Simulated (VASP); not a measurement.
Write the native input for VASP 6.6.1 that does the following.

```
Task                   : single point
Functional             : PBE
Potentials or basis    : VASP PAW PBE potentials, release 64 (Si, Ge_d)
Cutoff                 : 500 eV
k mesh                 : 8 × 8 × 8
Occupations            : gaussian, width 0.1 eV
Spin                   : no spin polarisation
Dipole correction      : no
Further INCAR settings : ALGO = Normal; EDIFF = 1e-06; NBANDS = 23
```

The structure of SiGe2 lies in POSCAR:

```
SiGe2
1.0
   -1.4687026200      1.4687026200      6.2311775000
    1.4687026200     -1.4687026200      6.2311775000
    1.4687026200      1.4687026200     -6.2311775000
Si Ge
1 2
Direct
    0.0000000000      0.0000000000      0.0000000000
    0.6666666700      0.6666666700      0.0000000000
    0.3333333300      0.3333333300      0.0000000000
```

These files were run (other wordings do the same):

INCAR

```
  PREC = Accurate
  ENCUT = 500
  EDIFF = 1E-6
  ISMEAR = 0
  SIGMA = 0.1
  LREAL = False
  LASPH = True
  NELM = 120
  ALGO = Normal
  ISIF = 2
  LWAVE = False
  LCHARG = False
  GGA = PE
  NBANDS = 23
  GGA_COMPAT = False
```

KPOINTS

```
regular mesh
0
Gamma
  8 8 8
```

Potentials or basis: VASP PAW PBE potentials, release 64 (Si, Ge_d).

Run with:

```bash
$ cat potpaw_PBE.64/Si/POTCAR potpaw_PBE.64/Ge_d/POTCAR > POTCAR
$ mpirun -np 1 vasp_std > vasp.out
```

It gave:

The pressure is 1.0 GPa. The largest force is 0.479 eV/Å and the band gap on the k mesh is zero (bands 16 and 17 overlap by 6.09 eV).

Wall time 2.9 min on 1 thread of Intel(R) Xeon(R) Processor (Emerald Rapids) (shared host), peak memory 0.34 GiB.
